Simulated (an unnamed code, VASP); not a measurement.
**Li2RuAuC6N6 in VASP and in the unnamed code**

The input INCAR:

```
SYSTEM = Li2RuAuC6N6
  PREC = Accurate
  ENCUT = 520
  EDIFF = 1E-6
  ISMEAR = 0
  SIGMA = 0.1
  LREAL = Auto
  LASPH = .TRUE.
  NELM = 150
  ALGO = Normal
  ISIF = 2
  LWAVE = .FALSE.
  LCHARG = .TRUE.
  ISPIN = 2
  MAGMOM = 0 0 1 0 0 0 0 0 0 0 0 0 0 0 0 0
  LORBIT = 11
  LMAXMIX = 4
  GGA = PE
  LELF = .TRUE.
  LVHAR = .TRUE.
  NBANDS = 60
```

File KPOINTS:

```
Automatic mesh
0
G
  4 4 4
  0 0 0
```

Contents of POSCAR:

```
Li2RuAuC6N6
1.0
    0.0000000000      5.0735000000      5.0735000000
    5.0735000000      0.0000000000      5.0735000000
    5.0735000000      5.0735000000      0.0000000000
Li Ru C Au N
2 1 6 1 6
Direct
    0.2500000000      0.2500000000      0.2500000000
    0.7500000000      0.7500000000      0.7500000000
    0.0000000000      0.0000000000      0.0000000000
    0.8131467400      0.1868532600      0.1868532600
    0.1868532600      0.8131467400      0.1868532600
    0.1868532600      0.1868532600      0.8131467400
    0.1868532600      0.8131467400      0.8131467400
    0.8131467400      0.1868532600      0.8131467400
    0.8131467400      0.8131467400      0.1868532600
    0.5000000000      0.5000000000      0.5000000000
    0.6978417300      0.3021582700      0.3021582700
    0.3021582700      0.6978417300      0.3021582700
    0.3021582700      0.3021582700      0.6978417300
    0.3021582700      0.6978417300      0.6978417300
    0.6978417300      0.3021582700      0.6978417300
    0.6978417300      0.6978417300      0.3021582700
```

Input for the unnamed code:

```yaml
crystal:
  lattice:
    - [0.0, 5.0735, 5.0735]
    - [5.0735, 0.0, 5.0735]
    - [5.0735, 5.0735, 0.0]
  atoms:
    - { symbol: Li, position: [0.25, 0.25, 0.25] }
    - { symbol: Li, position: [0.75, 0.75, 0.75] }
    - { symbol: Ru, position: [0.0, 0.0, 0.0], spin: 1.0 }
    - { symbol: C, position: [0.81314674, 0.18685326, 0.18685326] }
    - { symbol: C, position: [0.18685326, 0.81314674, 0.18685326] }
    - { symbol: C, position: [0.18685326, 0.18685326, 0.81314674] }
    - { symbol: C, position: [0.18685326, 0.81314674, 0.81314674] }
    - { symbol: C, position: [0.81314674, 0.18685326, 0.81314674] }
    - { symbol: C, position: [0.81314674, 0.81314674, 0.18685326] }
    - { symbol: Au, position: [0.5, 0.5, 0.5] }
    - { symbol: "N", position: [0.69784173, 0.30215827, 0.30215827] }
    - { symbol: "N", position: [0.30215827, 0.69784173, 0.30215827] }
    - { symbol: "N", position: [0.30215827, 0.30215827, 0.69784173] }
    - { symbol: "N", position: [0.30215827, 0.69784173, 0.69784173] }
    - { symbol: "N", position: [0.69784173, 0.30215827, 0.69784173] }
    - { symbol: "N", position: [0.69784173, 0.69784173, 0.30215827] }
basis:
  ecutwfc: 420
kpoints:
  mp_grid: { grid: [4, 4, 4] }
hamiltonian:
  xc: pbe
scf:
  occupations: { method: gaussian, width: 0.1 }
  lower_state_search: "off"
output:
  forces: true
  stress: true
  eigenvalues: true
  populations: true
magnetization:
  spin_polarized: true
```

Alike in both runs: task single point; functional PBE; k mesh 4 × 4 × 4; occupations gaussian, width 0.1 eV; collinear spin.

|  | VASP | unnamed code |
| --- | --- | --- |
| version | VASP 6.6.1 | unnamed code |
| potentials or method | VASP PAW PBE potentials, release 64 (Li_sv, Ru_pv, C, Au, N) | scalar-relativistic, plane waves, PAW |
| plane-wave cutoff (eV) | 520 | 420 |
| valence electrons in the cell | 85 | 95 |

|  | VASP | unnamed code | unnamed code less VASP |
| --- | --- | --- | --- |
| gap on the k mesh at the Fermi level (eV) | none | none | - |
| rms of the force components (eV/Å) | 1.013 | 1.209 | +0.1963 |
| net moment per atom (μB) | 0.00 | 0.08 | +0.084 |
| size of the moment on the site where the two differ most (μB) | 0.00 | 0.66 | +0.660 |

Site moments also hang on the region over which each program counts them. Atom by atom the forces differ by 0.221 eV/Å (rms over components). A gap of «none» marks a metal or a gap that the smearing closes. VASP's potentials hold 85 valence electrons a cell and the unnamed code's 95, so a difference there can come from the potentials and not from the codes.

Neither program's run includes spin-orbit coupling. Noted on VASP's run: the cutoff is under 1.25 times that of the potentials, so the pressure is a little rough; the standard files for N, O and F lose accuracy on very short bonds.

Cost of the runs:

- unnamed code: 22 s of wall time on 1 thread of an AMD EPYC 7R13 (Zen 3), started by `dft run input.yaml --threads 1 --pin off --max-ram 2560MiB --backend cpu --events-out ev --progress --plain --runs-dir out`.

Each time is that of a single run on a shared host, so it is rough. A run may also have computed things that aren't shown. The unnamed code was a development build.
